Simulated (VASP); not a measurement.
# As (P6_3/mmc) in VASP: notebook

As is run at these levels: PBE; tasks: single point, relaxation of cell and atoms.

All numbers are computed with VASP 6.6.1; they aren't measurements. Logs are shortened: lines on timing, memory, paths and dates and some standing lists are left out, and cuts for length are marked.

## (1) The cell of the first run

Symmetry: P6_3/mmc, No. 194, hexagonal system. The conventional cell has a = 2.983 Å, b = 2.983 Å, c = 5.005 Å, α = 90.00°, β = 90.00°, γ = 120.00°. As (site symmetry -6m2) has 12 As at 2.98 to 3.04 Å within 3.9 Å.

This isn't the form of As at room conditions, which is rhombohedral.

## (2) Single point, PBE

Contents of INCAR:

```
SYSTEM = As
PREC = Accurate
ENCUT = 520
EDIFF = 1E-6
ISMEAR = -1
SIGMA = 0.08
LREAL = .False.
LASPH = .True.
NELM = 60
ALGO = Normal
ISIF = 2
LWAVE = .False.
LCHARG = .True.
GGA = PE
LELF = .True.
LVHAR = .True.
NBANDS = 12
```

Contents of KPOINTS:

```
regular mesh
0
Gamma
  15 15 8
  0 0 0
```

Contents of POSCAR:

```
As
1.0
    2.9825076193      0.0000000000      0.0000000000
   -1.4912538097      2.5829273653      0.0000000000
    0.0000000000      0.0000000000      5.0051600841
As
2
Direct
    0.3333333333      0.6666666667      0.2500000000
    0.6666666667      0.3333333333      0.7500000000
```

Potentials or basis: VASP PAW PBE potentials, release 64 (As).

Started as:

```bash
$ cat potpaw_PBE.64/As/POTCAR > POTCAR
$ mpirun -np 1 vasp_std > vasp.out
```

OUTCAR:

```text
SYSTEM = As
   PREC = Accurate
   ENCUT = 520
   EDIFF = 1E-6
   ISMEAR = -1
   LREAL = .False.
   LASPH = .True.
   NELM = 60
   ISIF = 2
   GGA = PE

 ion  position               nearest neighbor table
   1  0.333  0.667  0.250-
   2  0.667  0.333  0.750-

  LATTYP: Found a hexagonal cell.
 ALAT       =     2.9825076193
 C/A-ratio  =     1.6781717678

  Lattice vectors:

 A1 = (   2.9825076193,   0.0000000000,   0.0000000000)
 A2 = (  -1.4912538097,   2.5829273653,   0.0000000000)
 A3 = (   0.0000000000,   0.0000000000,   5.0051600841)

Analysis of symmetry for initial positions (statically):
=====================================================================
 Subroutine PRICEL returns:
 Original cell was already a primitive cell.

 Routine SETGRP: Setting up the symmetry group for a
 hexagonal supercell.

 Subroutine GETGRP returns: Found 24 space group operations
 (whereof 12 operations were pure point group operations)
 out of a pool of 24 trial point group operations.

The static configuration has the point symmetry D_3d.
 The point group associated with its full space group is D_6h.

Analysis of symmetry for dynamics (positions and initial velocities):
=====================================================================
 Subroutine PRICEL returns:
 Original cell was already a primitive cell.

 Routine SETGRP: Setting up the symmetry group for a
 hexagonal supercell.

 Subroutine GETGRP returns: Found 24 space group operations
 (whereof 12 operations were pure point group operations)
 out of a pool of 24 trial point group operations.

The dynamic configuration has the point symmetry D_3d.
 The point group associated with its full space group is D_6h.

 Subroutine INISYM returns: Found 24 space group operations
 (whereof 12 operations are pure point group operations),
 and found     1 'primitive' translations

----------------------------------------------------------------------------------------

                                     Primitive cell

  volume of cell :      38.5578

  direct lattice vectors                    reciprocal lattice vectors
     2.982507619  0.000000000  0.000000000     0.335288330  0.193578808  0.000000000
    -1.491253810  2.582927365  0.000000000     0.000000000  0.387157616  0.000000000
     0.000000000  0.000000000  5.005160084     0.000000000  0.000000000  0.199793809

  length of vectors
     2.982507619  2.982507619  5.005160084     0.387157616  0.387157616  0.199793809

  position of ions in fractional coordinates (direct lattice)
     0.333333333  0.666666667  0.250000000
     0.666666667  0.333333333  0.750000000

  ion indices of the primitive-cell ions
   primitive index   ion index
                 1           1
                 2           2

----------------------------------------------------------------------------------------

 KPOINTS: regular mesh

Automatic generation of k-mesh.
 Grid dimensions read from file:
 generate k-points for:   15   15    8

 Generating k-lattice:

  Cartesian coordinates                     Fractional coordinates (reciprocal lattice)
     0.022352555  0.012905254  0.000000000     0.066666667  0.000000000  0.000000000
     0.000000000  0.025810508  0.000000000     0.000000000  0.066666667  0.000000000
     0.000000000  0.000000000  0.024974226     0.000000000  0.000000000  0.125000000

  Length of vectors
     0.025810508  0.025810508  0.024974226

  Shift w.r.t. Gamma in fractional coordinates (k-lattice)
     0.000000000  0.000000000  0.000000000

 Subroutine IBZKPT returns following result:
 ===========================================

 Found    135 irreducible k-points:

 Following reciprocal coordinates:
            Coordinates               Weight
  0.000000  0.000000  0.000000      1.000000
  0.066667 -0.000000  0.000000      6.000000
  0.133333 -0.000000  0.000000      6.000000
  0.200000  0.000000  0.000000      6.000000
  0.266667 -0.000000  0.000000      6.000000
  0.333333  0.000000  0.000000      6.000000
[... 16 lines left out ...]
  0.333333  0.200000  0.000000     12.000000
  0.400000  0.200000  0.000000      6.000000
 [... further k-points ...]
   k-points           NKPTS =    135   k-points in BZ     NKDIM =    135   number of bands    NBANDS=     12
   number of dos      NEDOS =    301   number of ions     NIONS =      2
   total plane-waves  NPLWV =  23040
   dimension x,y,z NGX =    24 NGY =   24 NGZ =   40
   dimension x,y,z NGXF=    48 NGYF=   48 NGZF=   80
   ions per type =               2
   NGX,Y,Z   is equivalent  to a cutoff of  13.38, 13.38, 13.29 a.u.
   NGXF,Y,Z  is equivalent  to a cutoff of  26.76, 26.76, 26.57 a.u.
 SYSTEM =  As
   PREC   = accura    normal or accurate (medium, high low for compatibility)
   ISTART =      0    job   : 0-new  1-cont  2-samecut
   ICHARG =      2    charge: 1-file 2-atom 10-const
   ISPIN  =      1    spin polarized calculation?
   LNONCOLLINEAR =      F non collinear calculations
   LSORBIT =      F    spin-orbit coupling
   LASPH  =      T    aspherical Exc in radial PAW
   ENCUT  =  520.0 eV  38.22 Ry    6.18 a.u.   5.55  5.55  9.31*2*pi/ulx,y,z
   NELM   =     60;   NELMIN=  2; NELMDL= -5     # of ELM steps
   EDIFF  = 0.1E-05   stopping-criterion for ELM
   LREAL  =      F    real-space projection
   EDIFFG = 0.1E-04   stopping-criterion for IOM
   NSW    =      0    number of steps for IOM
   IBRION =     -1    ionic relax: 0-MD 1-quasi-New 2-CG
   NFREE  =      0    steps in history (QN), initial steepest desc. (CG)
   ISIF   =      2    stress and relaxation
   ISYM   =      2    0-nonsym 1-usesym 2-fastsym
   POTIM  = 0.5000    time-step for ionic-motion
   TEBEG  =    0.0;   TEEND  =   0.0 temperature during run
   PSTRESS=    0.0 pullay stress
   NELECT =      10.0000    total number of electrons
   NUPDOWN=      -1.0000    fix difference up-down
   EMIN   =  10.00;   EMAX   =-10.00  energy-range for DOS
   EFERMI =   0.00;   METHOD = LEGACY
   ISMEAR =    -1;   SIGMA  =   0.08  broadening in eV -4-tet -1-fermi 0-gaus
   EFERMI_NEDOS =   21; number of points for ismear=-14 and -15
   IALGO  =     38    algorithm
   IMIX   =      4    mixing-type and parameters
     AMIX     =   0.40;   BMIX     =  1.00
     AMIX_MAG =   1.60;   BMIX_MAG =  1.00
  volume/ion in A,a.u.               =      19.28       130.10
  Fermi-wavevector in a.u.,A,eV,Ry     =   1.044009  1.972891 14.829736  1.089955
  Thomas-Fermi vector in A             =   2.178743
   LORBIT       =      0    0 simple, 1 ext, 2 COOP (PROOUT), +10 PAW based schemes
   GGA     = PE    functional components
   LHFCALC =     F    Hartree Fock is set to
   AEXX    =    0.0000 exact exchange contribution
   IVDW    =     0    specifies the selected vdW correction
   LEPSILON=     F    determine dielectric tensor
   LRPA    =     F    only Hartree local field effects (RPA)
 non-spin polarized calculation
  energy-cutoff  :      520.00
  volume of cell :       38.56
 maximum number of plane-waves:      1065
 NGX is ok and might be reduce to    24

 number of electron      10.0000001 magnetization

 Free energy of the ion-electron system (eV)
  ---------------------------------------------------
  ext. energy  EPLUGINS =         0.00000000
  ---------------------------------------------------
  free energy    TOTEN  =        -8.36700980 eV

  energy without entropy =       -8.34456638  energy(sigma->0) =       -8.35578809

 E-fermi :   6.4856     XC(G=0): -10.7192

 val. band max:        6.4755118138   @ k =   0.4667  -0.0000   0.0000
 cond. band min:       6.4896635803   @ k =   0.1333   0.1333   0.3750
 fundamental gap:      0.0141517666
 Fermi energy:         6.4856435465

 k-point     1 :       0.0000    0.0000    0.0000
  band No.  band energies     occupation
      1      -8.6340      2.00000
      2      -4.5816      2.00000
      3      -0.3087      2.00000
      4      10.6423      0.00000
      5      10.6423      0.00000
      6      11.7205      0.00000
      7      12.1560      0.00000
      8      12.1560      0.00000
      9      16.1575      0.00000
     10      17.8165      0.00000
     11      18.7343      0.00000
     12      18.7343      0.00000

 k-point     2 :       0.0667   -0.0000    0.0000
  band No.  band energies     occupation
      1      -8.5402      2.00000
      2      -4.4978      2.00000
      3      -0.2127      2.00000
      4       9.7348      0.00000
      5      10.3160      0.00000
      6      11.6697      0.00000
      7      11.6706      0.00000
      8      12.1840      0.00000
      9      16.6180      0.00000
     10      17.5533      0.00000
     11      18.5131      0.00000
     12      18.9200      0.00000

 k-point     3 :       0.1333   -0.0000    0.0000
  band No.  band energies     occupation
      1      -8.2597      2.00000
      2      -4.2497      2.00000
      3       0.0738      2.00000
      4       7.8971      0.00000
      5       9.6351      0.00000
      6      10.4225      0.00000
      7      11.4712      0.00000
      8      12.0503      0.00000
      9      15.7526      0.00000
     10      18.3348      0.00000
     11      18.6740      0.00000
     12      18.8848      0.00000

 k-point     4 :       0.2000    0.0000    0.0000
  band No.  band energies     occupation
      1      -7.7957      2.00000
      2      -3.8507      2.00000
      3       0.5470      2.00000
      4       5.8880      1.99886
      5       8.8339      0.00000
      6       8.9064      0.00000
      7      10.9832      0.00000
      8      11.6916      0.00000
      9      14.5168      0.00000
     10      17.1752      0.00000
     11      18.3341      0.00000
     12      19.0879      0.00000

 k-point     5 :       0.2667   -0.0000    0.0000
  band No.  band energies     occupation
      1      -7.1552      2.00000
      2      -3.3357      2.00000
      3       1.1984      2.00000
      4       3.9747      2.00000
      5       7.1438      0.00053
      6       8.2559      0.00000
      7      10.0842      0.00000
      8      11.2501      0.00000
      9      13.5159      0.00000
     10      16.2176      0.00000
     11      17.6832      0.00000
     12      18.9464      0.00000
[... 228 lines left out ...]
      1      -6.1737      2.00000
      2      -2.6573      2.00000
      3       2.1972      2.00000
      4       3.2626      2.00000
      5       4.1525      2.00000
      6       7.1601      0.00044
      7       8.2734      0.00000
      8       9.0506      0.00000
      9      13.8924      0.00000
     10      17.3024      0.00000
     11      18.1342      0.00000
     12      18.2171      0.00000

 k-point    22 :       0.2667    0.2000    0.0000
  band No.  band energies     occupation
      1      -5.3266      2.00000
      2      -2.3121      2.00000
      3       2.3089      2.00000
      4       3.0607      2.00000
      5       3.3809      2.00000
      6       5.9030      1.99863
      7       7.5042      0.00001
      8       8.0440      0.00000
      9      12.8819      0.00000
     10      17.2658      0.00000
     11      18.8110      0.00000
     12      19.5736      0.00000

 k-point    23 :       0.3333    0.2000    0.0000
  band No.  band energies     occupation
      1      -4.4193      2.00000
      2      -2.3860      2.00000
      3       1.6760      2.00000
      4       3.1796      2.00000
      5       3.9881      2.00000
      6       4.6851      2.00000
      7       6.9824      0.00401
      8       7.1368      0.00058
      9      12.2959      0.00000
     10      17.0496      0.00000
     11      19.5209      0.00000
     12      20.6578      0.00000

 k-point    24 :       0.4000    0.2000    0.0000
  band No.  band energies     occupation
      1      -3.8429      2.00000
      2      -2.7054      2.00000
      3       1.5393      2.00000
      4       3.2792      2.00000
      5       4.0438      2.00000
      6       4.5619      2.00000
      7       6.3529      1.68038
      8       7.0224      0.00244
      9      12.1078      0.00000
     10      16.9707      0.00000
     11      19.9335      0.00000
     12      20.8713      0.00000

 [... further k-points ...]
[... 5 lines left out ...]
  --------------------------------------------------------------------------------------
  -------------------------------------------------------------------------------------
  Total        0.0137995      0.0137995      0.0055052     -0.0000000      0.0000000     -0.0000000
  in kB        0.5734058      0.5734058      0.2287560     -0.0000000      0.0000000     -0.0000000
  external PRESSURE =       0.4585225 kB  Pullay stress =       0.0000000 kB

 VOLUME and BASIS-vectors are now :
 -----------------------------------------------------------------------------
  energy-cutoff  :      520.00
  volume of cell :       38.56
      direct lattice vectors                 reciprocal lattice vectors
     2.982507619  0.000000000  0.000000000     0.335288330  0.193578808  0.000000000
    -1.491253810  2.582927365  0.000000000     0.000000000  0.387157616  0.000000000
     0.000000000  0.000000000  5.005160084     0.000000000  0.000000000  0.199793809

 POSITION                                       TOTAL-FORCE (eV/Angst)
 -----------------------------------------------------------------------------------
     -0.00000      1.72195      1.25129        -0.000000      0.000000      0.000000
      1.49125      0.86098      3.75387         0.000000      0.000000      0.000000
 -----------------------------------------------------------------------------------
    total drift:                               -0.000000      0.000000      0.000000

  FREE ENERGIE OF THE ION-ELECTRON SYSTEM (eV)
  ---------------------------------------------------
  free  energy   TOTEN  =        -8.3670097983 eV

  energy  without entropy=       -8.3445663832  energy(sigma->0) =       -8.35578809
```

It took 20 s on 1 thread of Intel Xeon Platinum 8488C (Sapphire Rapids), shared host; peak memory 0.19 GiB.

What came out:

* Free energy: -8.3670 eV
* Pressure: 0.0 GPa
* Band gap on the k mesh: zero (bands 5 and 6 overlap by 8.71 eV)

## (3) Relaxation of cell and atoms, PBE

This run uses another cell than the first one, of 11.12 Å³/atom.

Contents of INCAR:

```
ALGO = Normal
EDIFF = 1E-6
EDIFFG = -0.005
ENCUT = 600
GGA = PE
IBRION = 2
ISIF = 3
ISMEAR = -1
LASPH = T
LCHARG = F
LREAL = F
LWAVE = F
NELM = 80
NSW = 100
PREC = Accurate
SIGMA = 0.08
```

Contents of KPOINTS:

```
k-points
0
Gamma
  15 15 8
```

Contents of POSCAR:

```
As
1.0
    2.5123336524      0.0000000000      0.0000000000
   -1.2561668262      2.1757447658      0.0000000000
    0.0000000000      0.0000000000      4.0699805169
As
2
Direct
    0.3333333333      0.6666666667      0.2500000000
    0.6666666667      0.3333333333      0.7500000000
```

Potentials or basis: VASP PAW PBE potentials, release 64 (As).

Started as:

```bash
$ cat potpaw_PBE.64/As/POTCAR > POTCAR
$ mpirun -np 1 vasp_std > vasp.out
```

It took 2 min on 1 thread of Intel Xeon Platinum 8488C (Sapphire Rapids), shared host; peak memory 0.17 GiB.

Results (log left out):

```
Free energy                           : -8.3656 eV
Relaxed volume                        : 19.29 Å³/atom
Relaxed cell                          : a = 2.984 Å, b = 2.984 Å, c = 5.003 Å, α = 90.00°, β = 90.00°, γ = 120.00°
Space group after relaxing (to 0.1 Å) : P6_3/mmc (No. 194)
Energy gained by relaxing             : 2282.9 meV/atom
Ionic steps                           : 16
Pressure after relaxing               : 0.0 GPa
Band gap on the k mesh                : zero (bands 5 and 6 overlap by 8.70 eV)
```

Step by step:
| step | energy change (eV) | largest force (eV/Å) | pressure (GPa) | volume (Å³) |
| --- | --- | --- | --- | --- |
| 1 | 0.0000 | 0.0000 | 146.06 | 22.25 |
| 2 | -2.1050 | 0.0000 | -12.33 | 73.48 |
| 3 | -4.5411 | 0.0000 | -3.20 | 40.22 |
| 4 | -4.5538 | 0.0000 | -1.73 | 39.40 |
| 5 | -4.5585 | 0.0000 | 0.07 | 38.51 |
| 6 | -4.5577 | 0.0000 | -0.74 | 38.90 |
| 7 | -4.5620 | 0.0000 | 0.20 | 38.45 |
| 8 | -4.5629 | 0.0000 | 0.85 | 38.16 |
| 9 | -4.5655 | 0.0000 | 0.49 | 38.34 |
| 10 | -4.5657 | 0.0000 | 0.40 | 38.39 |
| 11 | -4.5659 | 0.0000 | -0.08 | 38.61 |
| 12 | -4.5659 | 0.0000 | 0.03 | 38.56 |
| 13 | -4.5659 | 0.0000 | 0.03 | 38.56 |
| 14 | -4.5659 | 0.0000 | -0.02 | 38.58 |
| 15 | -4.5659 | 0.0000 | 0.01 | 38.57 |
| 16 | -4.5659 | 0.0000 | 0.00 | 38.57 |

Final structure:
```
As
1.0
     2.98369    0.00000    0.00000
    -1.49185    2.58395    0.00000
     0.00000    0.00000    5.00331
As
2
Direct
  0.33333 0.66667 0.25000
  0.66667 0.33333 0.75000
```

Levels at points of the mesh, in eV from the Fermi level:
```
           k point  band 3  band 4  band 5  band 6  band 7  band 8
(0.00, 0.00, 0.00)   -6.79    4.15    4.15    5.24    5.66    5.66
(0.00, 0.00, 0.50)   -1.39   -1.39    4.90    4.90    4.90    4.90
```

Caveat: the volume moved by over 15 % at a fixed basis, so the end points are rough.

[end of part 1 of 2]
